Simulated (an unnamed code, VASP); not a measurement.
One calculation of Tl, two programs

```
Tl
1.0
     1.95573   -6.20399    0.00000
     1.95573    6.20399    0.00000
     0.00000    0.00000    5.17590
Tl
4
Direct
  0.09800 0.90200 0.91000
  0.59800 0.40200 0.59000
  0.90200 0.09800 0.09000
  0.40200 0.59800 0.41000
```

Alike in both runs: task single point; functional r2SCAN; k mesh 6 × 6 × 4; occupations gaussian, width 0.1 eV; no spin polarisation.

```csv
,VASP,unnamed code
version,VASP 6.6.1,unnamed code
potentials or method,"VASP PAW PBE potentials, release 64 (Tl_d)","scalar-relativistic, plane waves, PAW"
plane-wave cutoff (eV),520,500
valence electrons in the cell,52,52
```

```tsv
	VASP	unnamed code	unnamed code less VASP
gap on the k mesh at the Fermi level (eV)	none	none	-
pressure (GPa)	18.7	18.5	-0.20
traceless stress, the component that is largest in VASP (GPa)	5.25	5.12	-0.127
rms of the force components (eV/Å)	2.395	2.372	-0.0226
```

VASP's potentials were made for PBE, not for r2SCAN. Atom by atom the forces differ by 0.023 eV/Å (rms over components). A gap of «none» marks a metal or a gap that the smearing closes. With one functional, cell and mesh, what is left measures potentials, basis and numerics.

Neither program's run includes spin-orbit coupling.
